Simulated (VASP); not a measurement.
# WS3 (I4/mmm) in VASP: a series of runs

The runs below take WS3 through single point, with PBE.

All numbers are computed with VASP 6.6.1; they aren't measurements. Logs are shortened: lines on timing, memory, paths and dates and some standing lists are left out, and cuts for length are marked.

## 1. The cell of the first run

The structure is tetragonal, space group I4/mmm (No. 139). The conventional cell has a = 4.811 Å, b = 4.811 Å, c = 5.550 Å, α = 90.00°, β = 90.00°, γ = 90.00°. Within 3.2 Å of W (site symmetry 4/mmm) lie 6 S at 2.41 to 2.78 Å. S (site symmetry mmm) has 2 W at 2.41 Å and 4 S at 2.41 to 2.78 Å within 3.2 Å. Within 3.2 Å of S (site symmetry 4/mmm) lie 4 S at 2.41 Å and 2 W at 2.78 Å.

The cell was built from a structure type or drawn by symmetry, and may not be a known phase.

## 2. Single point, PBE

INCAR reads:

```
PREC = Accurate
ENCUT = 500
EDIFF = 1E-6
ISMEAR = 0
SIGMA = 0.15
LREAL = F
LASPH = T
NELM = 120
ALGO = Normal
ISIF = 2
LWAVE = F
LCHARG = F
GGA = PE
NBANDS = 24
GGA_COMPAT = F
```

KPOINTS reads:

```
Automatic mesh
0
Gamma
  4 4 4
```

POSCAR reads:

```
WS3
1.0
   -2.4052902054      2.4052902054      2.7751728934
    2.4052902054     -2.4052902054      2.7751728934
    2.4052902054      2.4052902054     -2.7751728934
W S
1 3
Direct
    0.0000000000      0.0000000000      0.0000000000
    0.5000000000      0.0000000000      0.5000000000
    0.0000000000      0.5000000000      0.5000000000
    0.5000000000      0.5000000000      0.0000000000
```

Potentials or basis: VASP PAW PBE potentials, release 64 (W_sv, S).

Launch:

```console
$ cat potpaw_PBE.64/W_sv/POTCAR potpaw_PBE.64/S/POTCAR > POTCAR
$ mpirun -np 1 vasp_std > vasp.out
```

OUTCAR:

```text
PREC = Accurate
   ENCUT = 500
   EDIFF = 1E-6
   ISMEAR = 0
   LREAL = F
   LASPH = T
   NELM = 120
   ISIF = 2
   GGA = PE

 ion  position               nearest neighbor table
   1  0.000  0.000  0.000-   2 2.41   3 2.41   3 2.41   2 2.41   4 2.78   4 2.78
   2  0.500  0.000  0.500-   1 2.41   4 2.41   4 2.41   1 2.41   3 2.78   3 2.78
   3  0.000  0.500  0.500-   1 2.41   4 2.41   1 2.41   4 2.41   2 2.78   2 2.78
   4  0.500  0.500  0.000-   2 2.41   3 2.41   2 2.41   3 2.41   1 2.78   1 2.78

  LATTYP: Found a body centered tetragonal cell.
 ALAT       =     4.8105804108
 C/A-ratio  =     1.1537788194

  Lattice vectors:

 A1 = (  -2.4052902054,   2.4052902054,   2.7751728934)
 A2 = (   2.4052902054,  -2.4052902054,   2.7751728934)
 A3 = (   2.4052902054,   2.4052902054,  -2.7751728934)

Analysis of symmetry for initial positions (statically):
=====================================================================
 Subroutine PRICEL returns:
 Original cell was already a primitive cell.

 Routine SETGRP: Setting up the symmetry group for a
 body centered tetragonal supercell.

 Subroutine GETGRP returns: Found 16 space group operations
 (whereof 16 operations were pure point group operations)
 out of a pool of 16 trial point group operations.

The static configuration has the point symmetry D_4h.

Analysis of symmetry for dynamics (positions and initial velocities):
=====================================================================
 Subroutine PRICEL returns:
 Original cell was already a primitive cell.

 Routine SETGRP: Setting up the symmetry group for a
 body centered tetragonal supercell.

 Subroutine GETGRP returns: Found 16 space group operations
 (whereof 16 operations were pure point group operations)
 out of a pool of 16 trial point group operations.

The dynamic configuration has the point symmetry D_4h.

 Subroutine INISYM returns: Found 16 space group operations
 (whereof 16 operations are pure point group operations),
 and found     1 'primitive' translations

----------------------------------------------------------------------------------------

                                     Primitive cell

  volume of cell :      64.2222

  direct lattice vectors                    reciprocal lattice vectors
    -2.405290205  2.405290205  2.775172893     0.000000000  0.207875124  0.180168955
     2.405290205 -2.405290205  2.775172893     0.207875124  0.000000000  0.180168955
     2.405290205  2.405290205 -2.775172893     0.207875124  0.207875124  0.000000000

  length of vectors
     4.390037190  4.390037190  4.390037190     0.275087113  0.275087113  0.293979820

  position of ions in fractional coordinates (direct lattice)
     0.000000000  0.000000000  0.000000000
     0.500000000  0.000000000  0.500000000
     0.000000000  0.500000000  0.500000000
     0.500000000  0.500000000  0.000000000

  ion indices of the primitive-cell ions
   primitive index   ion index
                 1           1
                 2           2
                 3           3
                 4           4

----------------------------------------------------------------------------------------

 KPOINTS: Automatic mesh

Automatic generation of k-mesh.
 Grid dimensions read from file:
 generate k-points for:    4    4    4

 Generating k-lattice:

  Cartesian coordinates                     Fractional coordinates (reciprocal lattice)
     0.000000000  0.051968781  0.045042239     0.250000000  0.000000000  0.000000000
     0.051968781  0.000000000  0.045042239     0.000000000  0.250000000  0.000000000
     0.051968781  0.051968781  0.000000000     0.000000000  0.000000000  0.250000000

  Length of vectors
     0.068771778  0.068771778  0.073494955

  Shift w.r.t. Gamma in fractional coordinates (k-lattice)
     0.000000000  0.000000000  0.000000000

 Subroutine IBZKPT returns following result:
 ===========================================

 Found     13 irreducible k-points:

 Following reciprocal coordinates:
            Coordinates               Weight
  0.000000  0.000000  0.000000      1.000000
  0.250000 -0.000000  0.000000      8.000000
  0.500000 -0.000000  0.000000      4.000000
  0.250000  0.250000  0.000000      8.000000
  0.500000  0.250000  0.000000     16.000000
 -0.250000  0.250000  0.000000      4.000000
  0.500000  0.500000  0.000000      2.000000
  0.250000  0.250000  0.250000      2.000000
 -0.250000  0.250000  0.250000      4.000000
  0.500000  0.500000  0.250000      4.000000
 -0.250000  0.500000  0.250000      8.000000
 -0.250000 -0.250000  0.250000      2.000000
  0.500000  0.500000  0.500000      1.000000
   k-points           NKPTS =     13   k-points in BZ     NKDIM =     13   number of bands    NBANDS=     24
   number of dos      NEDOS =    301   number of ions     NIONS =      4
   total plane-waves  NPLWV =  32768
   dimension x,y,z NGX =    32 NGY =   32 NGZ =   32
   dimension x,y,z NGXF=    64 NGYF=   64 NGZF=   64
   ions per type =               1   3
   NGX,Y,Z   is equivalent  to a cutoff of  12.12, 12.12, 12.12 a.u.
   NGXF,Y,Z  is equivalent  to a cutoff of  24.24, 24.24, 24.24 a.u.
 SYSTEM =  unknown system
   PREC   = accura    normal or accurate (medium, high low for compatibility)
   ISTART =      0    job   : 0-new  1-cont  2-samecut
   ICHARG =      2    charge: 1-file 2-atom 10-const
   ISPIN  =      1    spin polarized calculation?
   LNONCOLLINEAR =      F non collinear calculations
   LSORBIT =      F    spin-orbit coupling
   LASPH  =      T    aspherical Exc in radial PAW
   ENCUT  =  500.0 eV  36.75 Ry    6.06 a.u.   8.00  8.00  8.00*2*pi/ulx,y,z
   NELM   =    120;   NELMIN=  2; NELMDL= -5     # of ELM steps
   EDIFF  = 0.1E-05   stopping-criterion for ELM
   LREAL  =      F    real-space projection
   EDIFFG = 0.1E-04   stopping-criterion for IOM
   NSW    =      0    number of steps for IOM
   IBRION =     -1    ionic relax: 0-MD 1-quasi-New 2-CG
   NFREE  =      0    steps in history (QN), initial steepest desc. (CG)
   ISIF   =      2    stress and relaxation
   ISYM   =      2    0-nonsym 1-usesym 2-fastsym
   POTIM  = 0.5000    time-step for ionic-motion
   TEBEG  =    0.0;   TEEND  =   0.0 temperature during run
   PSTRESS=    0.0 pullay stress
   NELECT =      32.0000    total number of electrons
   NUPDOWN=      -1.0000    fix difference up-down
   EMIN   =  10.00;   EMAX   =-10.00  energy-range for DOS
   EFERMI =   0.00;   METHOD = LEGACY
   ISMEAR =     0;   SIGMA  =   0.15  broadening in eV -4-tet -1-fermi 0-gaus
   EFERMI_NEDOS =   21; number of points for ismear=-14 and -15
   IALGO  =     38    algorithm
   IMIX   =      4    mixing-type and parameters
     AMIX     =   0.40;   BMIX     =  1.00
     AMIX_MAG =   1.60;   BMIX_MAG =  1.00
  volume/ion in A,a.u.               =      16.06       108.35
  Fermi-wavevector in a.u.,A,eV,Ry     =   1.297866  2.452611 22.918414  1.684456
  Thomas-Fermi vector in A             =   2.429231
   LORBIT       =      0    0 simple, 1 ext, 2 COOP (PROOUT), +10 PAW based schemes
   GGA     = PE    functional components
   LHFCALC =     F    Hartree Fock is set to
   AEXX    =    0.0000 exact exchange contribution
   IVDW    =     0    specifies the selected vdW correction
   LEPSILON=     F    determine dielectric tensor
   LRPA    =     F    only Hartree local field effects (RPA)
 non-spin polarized calculation
 Gauss-broadening in eV      SIGMA  =   0.15
  energy-cutoff  :      500.00
  volume of cell :       64.22
 maximum number of plane-waves:      1650
   NGX = 15   NGY = 15   NGZ = 15

 number of electron      31.9999994 magnetization

 Free energy of the ion-electron system (eV)
  ---------------------------------------------------
  ext. energy  EPLUGINS =         0.00000000
  ---------------------------------------------------
  free energy    TOTEN  =       -22.97054001 eV

  energy without entropy =      -22.93575748  energy(sigma->0) =      -22.95314875

 E-fermi :   8.9745     XC(G=0): -11.5510

 val. band max:        8.9367308309   @ k =   0.5000   0.2500   0.0000
 cond. band min:       9.0405747558   @ k =  -0.2500   0.2500   0.2500
 fundamental gap:      0.1038439249
 Fermi energy:         8.9745060422

 k-point     1 :       0.0000    0.0000    0.0000
  band No.  band energies     occupation
      1     -65.3453      2.00000
      2     -29.6051      2.00000
      3     -29.6051      2.00000
      4     -29.5501      2.00000
      5      -8.4355      2.00000
      6      -4.0233      2.00000
[... 16 lines left out ...]
     23      15.7865      0.00000
     24      15.7865      0.00000

 k-point     2 :       0.2500   -0.0000    0.0000
  band No.  band energies     occupation
      1     -65.3453      2.00000
      2     -29.6092      2.00000
      3     -29.6061      2.00000
      4     -29.5518      2.00000
      5      -7.9179      2.00000
      6      -4.6353      2.00000
[... 16 lines left out ...]
     23      15.2664      0.00000
     24      16.1333      0.00000

 k-point     3 :       0.5000   -0.0000    0.0000
  band No.  band energies     occupation
      1     -65.3453      2.00000
      2     -29.6135      2.00000
      3     -29.6071      2.00000
      4     -29.5534      2.00000
      5      -6.9290      2.00000
      6      -5.8730      2.00000
[... 16 lines left out ...]
     23      14.1731      0.00000
     24      15.9223      0.00000
[... 217 lines left out ...]
 k-point    12 :      -0.2500   -0.2500    0.2500
  band No.  band energies     occupation
      1     -65.3453      2.00000
      2     -29.6073      2.00000
      3     -29.6073      2.00000
      4     -29.5538      2.00000
      5      -7.8004      2.00000
      6      -4.9941      2.00000
[... 16 lines left out ...]
     23      15.0074      0.00000
     24      15.0074      0.00000

 k-point    13 :       0.5000    0.5000    0.5000
  band No.  band energies     occupation
      1     -65.3452      2.00000
      2     -29.6095      2.00000
      3     -29.6095      2.00000
      4     -29.5563      2.00000
      5      -7.1238      2.00000
      6      -5.7012      2.00000
[... 16 lines left out ...]
     23      16.7596      0.00000
     24      16.7596      0.00000

------------------------ aborting loop because EDIFF is reached ----------------------------------------

  FORCE on cell =-STRESS in cart. coord.  units (eV):
  Direction    XX          YY          ZZ          XY          YZ          ZX
  --------------------------------------------------------------------------------------
  -------------------------------------------------------------------------------------
  Total        0.2261301      0.2261301      0.2981812      0.0000000      0.0000000      0.0000000
  in kB        5.6413616      5.6413616      7.4388495      0.0000000      0.0000000      0.0000000
  external PRESSURE =       6.2405242 kB  Pullay stress =       0.0000000 kB

 VOLUME and BASIS-vectors are now :
 -----------------------------------------------------------------------------
  energy-cutoff  :      500.00
  volume of cell :       64.22
      direct lattice vectors                 reciprocal lattice vectors
    -2.405290205  2.405290205  2.775172893     0.000000000  0.207875124  0.180168955
     2.405290205 -2.405290205  2.775172893     0.207875124  0.000000000  0.180168955
     2.405290205  2.405290205 -2.775172893     0.207875124  0.207875124  0.000000000

 POSITION                                       TOTAL-FORCE (eV/Angst)
 -----------------------------------------------------------------------------------
      0.00000      0.00000      0.00000        -0.000000     -0.000000     -0.000000
      0.00000      2.40529      0.00000         0.000000      0.000000     -0.000000
      2.40529      0.00000      0.00000         0.000000      0.000000      0.000000
      0.00000      0.00000      2.77517        -0.000000     -0.000000     -0.000000
 -----------------------------------------------------------------------------------
    total drift:                               -0.000000      0.000000      0.000000

  FREE ENERGIE OF THE ION-ELECTRON SYSTEM (eV)
  ---------------------------------------------------
  free  energy   TOTEN  =       -22.9705400144 eV

  energy  without entropy=      -22.9357574784  energy(sigma->0) =      -22.95314875
```

Run time: 25 s. Hardware: 1 thread of Intel Xeon 8259CL, shared host; peak memory 0.18 GiB.

Results:

```yaml
Free_energy: -22.9705 eV
Pressure: 0.6 GPa
Band_gap_on_the_k_mesh: zero (bands 16 and 17 overlap by 0.90 eV)
```

Stress tensor (GPa, compression positive):
```
0.56 0.00 0.00
0.00 0.56 0.00
0.00 0.00 0.74
```

Caveat: the k points lie up to 0.43 Å⁻¹ apart, too coarse for converged energies and pressures of a metal; spin-orbit coupling is left out, which moves the levels of the heavy elements.

## 3. Single point, PBE

This run uses another cell than the first one, of 16.33 Å³/atom.

INCAR is that of step 2.

KPOINTS reads:

```
regular mesh
0
Gamma
  4 4 4
```

POSCAR reads:

```
WS3
1.0
   -2.4064093929      2.4064093929      2.8198787656
    2.4064093929     -2.4064093929      2.8198787656
    2.4064093929      2.4064093929     -2.8198787656
W S
1 3
Direct
    0.5000000000      0.5000000000      0.0000000000
    0.5000000000      0.0000000000      0.5000000000
    0.0000000000      0.5000000000      0.5000000000
    0.0000000000      0.0000000000      0.0000000000
```

Potentials or basis: VASP PAW PBE potentials, release 64 (W_sv, S).

Launch:

```console
$ cat potpaw_PBE.64/W_sv/POTCAR potpaw_PBE.64/S/POTCAR > POTCAR
$ mpirun -np 1 vasp_std > vasp.out
```

OUTCAR:

```text
PREC = Accurate
   ENCUT = 500
   EDIFF = 1E-6
   ISMEAR = 0
   LREAL = F
   LASPH = T
   NELM = 120
   ISIF = 2
   GGA = PE

 ion  position               nearest neighbor table
   1  0.500  0.500  0.000-   2 2.41   3 2.41   2 2.41   3 2.41   4 2.82   4 2.82
   2  0.500  0.000  0.500-   1 2.41   4 2.41   1 2.41   4 2.41
   3  0.000  0.500  0.500-   1 2.41   4 2.41   4 2.41   1 2.41
   4  0.000  0.000  0.000-   2 2.41   3 2.41   3 2.41   2 2.41   1 2.82   1 2.82

  LATTYP: Found a body centered tetragonal cell.
 ALAT       =     4.8128187858
 C/A-ratio  =     1.1718200460

  Lattice vectors:

 A1 = (  -2.4064093929,   2.4064093929,   2.8198787656)
 A2 = (   2.4064093929,  -2.4064093929,   2.8198787656)
 A3 = (   2.4064093929,   2.4064093929,  -2.8198787656)

Analysis of symmetry for initial positions (statically):
=====================================================================
 Subroutine PRICEL returns:
 Original cell was already a primitive cell.

 Routine SETGRP: Setting up the symmetry group for a
 body centered tetragonal supercell.
[... 155 lines left out ...]
  free energy    TOTEN  =       -22.97261798 eV

  energy without entropy =      -22.93319410  energy(sigma->0) =      -22.95290604

 E-fermi :   8.7362     XC(G=0): -11.4581

 val. band max:        8.7303442307   @ k =  -0.2500   0.2500   0.2500
 cond. band min:       8.7756586632   @ k =   0.5000   0.5000   0.0000
 fundamental gap:      0.0453144326
 Fermi energy:         8.7362355133

 k-point     1 :       0.0000    0.0000    0.0000
  band No.  band energies     occupation
      1     -65.6171      2.00000
      2     -29.8745      2.00000
      3     -29.8745      2.00000
      4     -29.8072      2.00000
      5      -8.5569      2.00000
      6      -4.3029      2.00000
[... 340 lines left out ...]
     23      16.4701      0.00000
     24      16.4701      0.00000

------------------------ aborting loop because EDIFF is reached ----------------------------------------

  FORCE on cell =-STRESS in cart. coord.  units (eV):
  Direction    XX          YY          ZZ          XY          YZ          ZX
  --------------------------------------------------------------------------------------
  -------------------------------------------------------------------------------------
  Total       -0.1638901     -0.1638901     -0.1204115      0.0000000      0.0000000      0.0000000
  in kB       -4.0200723     -4.0200723     -2.9535829      0.0000000      0.0000000      0.0000000
  external PRESSURE =      -3.6645758 kB  Pullay stress =       0.0000000 kB

 VOLUME and BASIS-vectors are now :
 -----------------------------------------------------------------------------
  energy-cutoff  :      500.00
  volume of cell :       65.32
      direct lattice vectors                 reciprocal lattice vectors
    -2.406409393  2.406409393  2.819878766     0.000000000  0.207778444  0.177312587
     2.406409393 -2.406409393  2.819878766     0.207778444  0.000000000  0.177312587
     2.406409393  2.406409393 -2.819878766     0.207778444  0.207778444  0.000000000

 POSITION                                       TOTAL-FORCE (eV/Angst)
 -----------------------------------------------------------------------------------
      0.00000      0.00000      2.81988        -0.000000     -0.000000      0.000000
      0.00000      2.40641      0.00000        -0.000000      0.000000      0.000000
      2.40641      0.00000      0.00000         0.000000      0.000000     -0.000000
      0.00000      0.00000      0.00000        -0.000000      0.000000      0.000000
 -----------------------------------------------------------------------------------
    total drift:                               -0.000000     -0.000000      0.000000

  FREE ENERGIE OF THE ION-ELECTRON SYSTEM (eV)
  ---------------------------------------------------
  free  energy   TOTEN  =       -22.9726179793 eV

  energy  without entropy=      -22.9331941015  energy(sigma->0) =      -22.95290604
```

stdout:

```text
POSCAR found type information on POSCAR W S
 POSCAR found :  2 types and       4 ions
 scaLAPACK will be used
 LDA part: xc-table for (Slater+PW92), standard interpolation
 POSCAR, INCAR and KPOINTS ok, starting setup
 FFT: planning ... GRIDC
 FFT: planning ... GRID_SOFT
 FFT: planning ... GRID
 WAVECAR not read
 entering main loop
```

It took 19 s on 1 thread of Intel Xeon 8259CL, shared host; peak memory 0.18 GiB.

Results:

| Property | Result |
| --- | --- |
| Free energy | -22.9726 eV |
| Pressure | -0.4 GPa |
| Band gap on the k mesh | zero (bands 16 and 17 overlap by 0.89 eV) |

Caveat: the k points lie up to 0.43 Å⁻¹ apart, too coarse for converged energies and pressures of a metal; spin-orbit coupling is left out, which moves the levels of the heavy elements.
